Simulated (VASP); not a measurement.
# Fe (Fd-3m) in VASP: further runs

Fe is run at these levels: LDA; tasks: single point.

All numbers are computed with VASP 6.6.1; they aren't measurements. Logs are shortened: lines on timing, memory, paths and dates and some standing lists are left out, and cuts for length are marked.

### Step 1. The cell of the first run

Symmetry: Fd-3m, No. 227, cubic system. The conventional cell has a = 4.756 Å, b = 4.756 Å, c = 4.756 Å, α = 90.00°, β = 90.00°, γ = 90.00°. Fe (site symmetry -43m) has 4 Fe at 2.06 Å within 2.7 Å.

### Step 2. Single point, LDA

File INCAR:

```
SYSTEM = Fe
PREC = Accurate
ENCUT = 520
EDIFF = 1E-7
ISMEAR = -1
SIGMA = 0.1
LREAL = .FALSE.
LASPH = .TRUE.
NELM = 100
ALGO = Normal
ISIF = 2
LWAVE = .FALSE.
LCHARG = .FALSE.
NBANDS = 15
```

File KPOINTS:

```
Automatic mesh
0
G
  11 11 11
  0 0 0
```

File POSCAR:

```
Fe
1.0
    0.0000000000      2.3780883197      2.3780883197
    2.3780883197      0.0000000000      2.3780883197
    2.3780883197      2.3780883197      0.0000000000
Fe
2
Direct
    0.1250000000      0.1250000000      0.1250000000
    0.8750000000      0.8750000000      0.8750000000
```

Potentials or basis: VASP PAW LDA potentials, release 64 (Fe).

The run is started by

```bash
$ cat potpaw_LDA.64/Fe/POTCAR > POTCAR
$ mpirun -np 1 vasp_std > vasp.out
```

OUTCAR:

```text
SYSTEM = Fe
   PREC = Accurate
   ENCUT = 520
   EDIFF = 1E-7
   ISMEAR = -1
   LREAL = .FALSE.
   LASPH = .TRUE.
   NELM = 100
   ISIF = 2

 ion  position               nearest neighbor table
   1  0.125  0.125  0.125-   2 2.06   2 2.06   2 2.06   2 2.06
   2  0.875  0.875  0.875-   1 2.06   1 2.06   1 2.06   1 2.06

  LATTYP: Found a face centered cubic cell.
 ALAT       =     4.7561766394

  Lattice vectors:

 A1 = (   0.0000000000,   2.3780883197,   2.3780883197)
 A2 = (   2.3780883197,   0.0000000000,   2.3780883197)
 A3 = (   2.3780883197,   2.3780883197,   0.0000000000)

Analysis of symmetry for initial positions (statically):
=====================================================================
 Subroutine PRICEL returns:
 Original cell was already a primitive cell.

 Routine SETGRP: Setting up the symmetry group for a
 face centered cubic supercell.

 Subroutine GETGRP returns: Found 48 space group operations
 (whereof 12 operations were pure point group operations)
 out of a pool of 48 trial point group operations.

The static configuration has the point symmetry D_3d.
 The point group associated with its full space group is O_h .

Analysis of symmetry for dynamics (positions and initial velocities):
=====================================================================
 Subroutine PRICEL returns:
 Original cell was already a primitive cell.

 Routine SETGRP: Setting up the symmetry group for a
 face centered cubic supercell.

 Subroutine GETGRP returns: Found 48 space group operations
 (whereof 12 operations were pure point group operations)
 out of a pool of 48 trial point group operations.

The dynamic configuration has the point symmetry D_3d.
 The point group associated with its full space group is O_h .

 Subroutine INISYM returns: Found 48 space group operations
 (whereof 12 operations are pure point group operations),
 and found     1 'primitive' translations

----------------------------------------------------------------------------------------

                                     Primitive cell

  volume of cell :      26.8976

  direct lattice vectors                    reciprocal lattice vectors
     0.000000000  2.378088320  2.378088320    -0.210252914  0.210252914  0.210252914
     2.378088320  0.000000000  2.378088320     0.210252914 -0.210252914  0.210252914
     2.378088320  2.378088320  0.000000000     0.210252914  0.210252914 -0.210252914

  length of vectors
     3.363124754  3.363124754  3.363124754     0.364168730  0.364168730  0.364168730

  position of ions in fractional coordinates (direct lattice)
     0.125000000  0.125000000  0.125000000
     0.875000000  0.875000000  0.875000000

  ion indices of the primitive-cell ions
   primitive index   ion index
                 1           1
                 2           2

----------------------------------------------------------------------------------------

 KPOINTS: Automatic mesh

Automatic generation of k-mesh.
 Grid dimensions read from file:
 generate k-points for:   11   11   11

 Generating k-lattice:

  Cartesian coordinates                     Fractional coordinates (reciprocal lattice)
    -0.019113901  0.019113901  0.019113901     0.090909091  0.000000000  0.000000000
     0.019113901 -0.019113901  0.019113901     0.000000000  0.090909091  0.000000000
     0.019113901  0.019113901 -0.019113901     0.000000000  0.000000000  0.090909091

  Length of vectors
     0.033106248  0.033106248  0.033106248

  Shift w.r.t. Gamma in fractional coordinates (k-lattice)
     0.000000000  0.000000000  0.000000000

 Subroutine IBZKPT returns following result:
 ===========================================

 Found     56 irreducible k-points:

 Following reciprocal coordinates:
            Coordinates               Weight
  0.000000  0.000000  0.000000      1.000000
  0.090909  0.000000  0.000000      8.000000
  0.181818  0.000000  0.000000      8.000000
  0.272727  0.000000  0.000000      8.000000
  0.363636  0.000000  0.000000      8.000000
  0.454545  0.000000  0.000000      8.000000
[... 16 lines left out ...]
 -0.272727  0.181818  0.000000     24.000000
 -0.181818  0.181818  0.000000     12.000000
 [... further k-points ...]
   k-points           NKPTS =     56   k-points in BZ     NKDIM =     56   number of bands    NBANDS=     15
   number of dos      NEDOS =    301   number of ions     NIONS =      2
   total plane-waves  NPLWV =  21952
   dimension x,y,z NGX =    28 NGY =   28 NGZ =   28
   dimension x,y,z NGXF=    56 NGYF=   56 NGZF=   56
   ions per type =               2
   NGX,Y,Z   is equivalent  to a cutoff of  13.84, 13.84, 13.84 a.u.
   NGXF,Y,Z  is equivalent  to a cutoff of  27.68, 27.68, 27.68 a.u.
 SYSTEM =  Fe
   PREC   = accura    normal or accurate (medium, high low for compatibility)
   ISTART =      0    job   : 0-new  1-cont  2-samecut
   ICHARG =      2    charge: 1-file 2-atom 10-const
   ISPIN  =      1    spin polarized calculation?
   LNONCOLLINEAR =      F non collinear calculations
   LSORBIT =      F    spin-orbit coupling
   LASPH  =      T    aspherical Exc in radial PAW
   ENCUT  =  520.0 eV  38.22 Ry    6.18 a.u.   6.25  6.25  6.25*2*pi/ulx,y,z
   NELM   =    100;   NELMIN=  2; NELMDL= -5     # of ELM steps
   EDIFF  = 0.1E-06   stopping-criterion for ELM
   LREAL  =      F    real-space projection
   EDIFFG = 0.1E-05   stopping-criterion for IOM
   NSW    =      0    number of steps for IOM
   IBRION =     -1    ionic relax: 0-MD 1-quasi-New 2-CG
   NFREE  =      0    steps in history (QN), initial steepest desc. (CG)
   ISIF   =      2    stress and relaxation
   ISYM   =      2    0-nonsym 1-usesym 2-fastsym
   POTIM  = 0.5000    time-step for ionic-motion
   TEBEG  =    0.0;   TEEND  =   0.0 temperature during run
   PSTRESS=    0.0 pullay stress
   NELECT =      16.0000    total number of electrons
   NUPDOWN=      -1.0000    fix difference up-down
   EMIN   =  10.00;   EMAX   =-10.00  energy-range for DOS
   EFERMI =   0.00;   METHOD = LEGACY
   ISMEAR =    -1;   SIGMA  =   0.10  broadening in eV -4-tet -1-fermi 0-gaus
   EFERMI_NEDOS =   21; number of points for ismear=-14 and -15
   IALGO  =     38    algorithm
   IMIX   =      4    mixing-type and parameters
     AMIX     =   0.40;   BMIX     =  1.00
     AMIX_MAG =   1.60;   BMIX_MAG =  1.00
  volume/ion in A,a.u.               =      13.45        90.76
  Fermi-wavevector in a.u.,A,eV,Ry     =   1.376819  2.601811 25.791619  1.895631
  Thomas-Fermi vector in A             =   2.502029
   LORBIT       =      0    0 simple, 1 ext, 2 COOP (PROOUT), +10 PAW based schemes
   GGA     = CA    functional components
   LHFCALC =     F    Hartree Fock is set to
   AEXX    =    0.0000 exact exchange contribution
   IVDW    =     0    specifies the selected vdW correction
   LEPSILON=     F    determine dielectric tensor
   LRPA    =     F    only Hartree local field effects (RPA)
 non-spin polarized calculation
  energy-cutoff  :      520.00
  volume of cell :       26.90
 maximum number of plane-waves:       736
 NGX is ok and might be reduce to    28
   NGX = 13   NGY = 13   NGZ = 13

 number of electron      15.9999993 magnetization

 Free energy of the ion-electron system (eV)
  ---------------------------------------------------
  ext. energy  EPLUGINS =         0.00000000
  ---------------------------------------------------
  free energy    TOTEN  =       -16.31746904 eV

  energy without entropy =      -16.24084110  energy(sigma->0) =      -16.27915507

 E-fermi :   4.0369     XC(G=0): -12.1811

 val. band max:        4.0292546762   @ k =   0.2727   0.1818   0.0000
 cond. band min:       4.0368742426   @ k =   0.4545   0.0909   0.0000
 fundamental gap:      0.0076195664
 Fermi energy:         4.0368639291

 k-point     1 :       0.0000    0.0000    0.0000
  band No.  band energies     occupation
      1      -2.9315      2.00000
      2       0.9818      2.00000
      3       0.9818      2.00000
      4       1.3866      2.00000
      5       1.3866      2.00000
      6       1.3866      2.00000
      7       3.5863      1.97815
      8       3.5863      1.97815
      9       3.5863      1.97815
     10       5.4142      0.00000
     11       5.4142      0.00000
     12      19.0925      0.00000
     13      19.0925      0.00000
     14      19.0925      0.00000
     15      19.3256      0.00000

 k-point     2 :       0.0909    0.0000    0.0000
  band No.  band energies     occupation
      1      -2.7515      2.00000
      2       0.8937      2.00000
      3       0.8937      2.00000
      4       1.3971      2.00000
      5       1.5235      2.00000
      6       1.5235      2.00000
      7       3.4841      1.99208
      8       3.5726      1.98092
      9       3.5726      1.98092
     10       5.4126      0.00000
     11       5.4126      0.00000
     12      16.3035      0.00000
     13      18.0662      0.00000
     14      18.0662      0.00000
     15      19.5112      0.00000

 k-point     3 :       0.1818    0.0000    0.0000
  band No.  band energies     occupation
      1      -2.2289      2.00000
      2       0.8004      2.00000
      3       0.8004      2.00000
      4       1.4444      2.00000
      5       1.7178      2.00000
      6       1.7178      2.00000
      7       3.1979      1.99955
      8       3.5792      1.97963
      9       3.5792      1.97963
     10       5.3983      0.00000
     11       5.3983      0.00000
     12      13.4281      0.00000
     13      17.1144      0.00000
     14      17.1144      0.00000
     15      18.6829      0.00000

 k-point     4 :       0.2727    0.0000    0.0000
  band No.  band energies     occupation
      1      -1.4257      2.00000
      2       0.8005      2.00000
      3       0.8005      2.00000
      4       1.5503      2.00000
      5       1.7674      2.00000
      6       1.7674      2.00000
      7       2.8084      1.99999
      8       3.7077      1.92826
      9       3.7077      1.92826
     10       5.3501      0.00000
     11       5.3501      0.00000
     12      10.7971      0.00000
     13      16.3426      0.00000
     14      16.3426      0.00000
     15      17.9701      0.00000
[... 307 lines left out ...]
 k-point    22 :      -0.3636    0.1818    0.0000
  band No.  band energies     occupation
      1       0.1068      2.00000
      2       0.8098      2.00000
      3       0.9131      2.00000
      4       1.3437      2.00000
      5       1.8793      2.00000
      6       2.1115      2.00000
      7       3.1485      1.99972
      8       3.5511      1.98458
      9       4.4424      0.03408
     10       5.0280      0.00010
     11       5.4842      0.00000
     12       7.5163      0.00000
     13      11.5564      0.00000
     14      14.3290      0.00000
     15      16.7977      0.00000

 k-point    23 :      -0.2727    0.1818    0.0000
  band No.  band energies     occupation
      1      -0.4241      2.00000
      2       0.6301      2.00000
      3       1.0298      2.00000
      4       1.3127      2.00000
      5       1.7410      2.00000
      6       2.2707      2.00000
      7       2.9317      1.99997
      8       3.2902      1.99886
      9       4.4822      0.02302
     10       4.7655      0.00137
     11       5.5832      0.00000
     12       9.4850      0.00000
     13      11.5484      0.00000
     14      15.6195      0.00000
     15      17.2480      0.00000

 k-point    24 :      -0.1818    0.1818    0.0000
  band No.  band energies     occupation
      1      -1.1802      2.00000
      2       0.5599      2.00000
      3       1.0305      2.00000
      4       1.3576      2.00000
      5       1.6904      2.00000
      6       2.1989      2.00000
      7       2.9027      1.99998
      8       3.2657      1.99911
      9       4.1793      0.38807
     10       4.9524      0.00021
     11       5.5896      0.00000
     12      11.8432      0.00000
     13      11.9872      0.00000
     14      17.1456      0.00000
     15      17.8726      0.00000

 [... further k-points ...]
[... 5 lines left out ...]
  --------------------------------------------------------------------------------------
  -------------------------------------------------------------------------------------
  Total       -0.3589158     -0.3589158     -0.3589158      0.0000000     -0.0000000     -0.0000000
  in kB      -21.3790889    -21.3790889    -21.3790889      0.0000000     -0.0000000     -0.0000000
  external PRESSURE =     -21.3790889 kB  Pullay stress =       0.0000000 kB

 VOLUME and BASIS-vectors are now :
 -----------------------------------------------------------------------------
  energy-cutoff  :      520.00
  volume of cell :       26.90
      direct lattice vectors                 reciprocal lattice vectors
     0.000000000  2.378088320  2.378088320    -0.210252914  0.210252914  0.210252914
     2.378088320  0.000000000  2.378088320     0.210252914 -0.210252914  0.210252914
     2.378088320  2.378088320  0.000000000     0.210252914  0.210252914 -0.210252914

 POSITION                                       TOTAL-FORCE (eV/Angst)
 -----------------------------------------------------------------------------------
      0.59452      0.59452      0.59452        -0.000000     -0.000000     -0.000000
      4.16165      4.16165      4.16165         0.000000      0.000000      0.000000
 -----------------------------------------------------------------------------------
    total drift:                                0.000000     -0.000000     -0.000000

  FREE ENERGIE OF THE ION-ELECTRON SYSTEM (eV)
  ---------------------------------------------------
  free  energy   TOTEN  =       -16.3174690402 eV

  energy  without entropy=      -16.2408410954  energy(sigma->0) =      -16.27915507
```

Wall time 9.5 s (1 thread of Intel Xeon 6975P-C (Granite Rapids), shared host); peak memory 0.14 GiB.

What came out:

| Quantity | Value |
| --- | --- |
| Free energy | -16.3175 eV |
| Pressure | -2.1 GPa |
| Band gap on the k mesh | zero (band 8 reaches 4.31 eV, above the bottom of band 9 at 3.57 eV) |

Levels at points of the mesh, in eV from the Fermi level:
| k point | band 4 | band 5 | band 6 | band 7 | band 8 | band 9 | band 10 | band 11 | band 12 | band 13 |
| --- | --- | --- | --- | --- | --- | --- | --- | --- | --- | --- |
| (0.00, 0.00, 0.00) | -2.65 | -2.65 | -2.65 | -0.45 | -0.45 | -0.45 | 1.38 | 1.38 | 15.06 | 15.06 |

Caveat: the run has no spin polarisation. Spin polarisation is off, so any magnetic state and its effect on volume and gap are missing.

(Continued in part 2 of 3.)
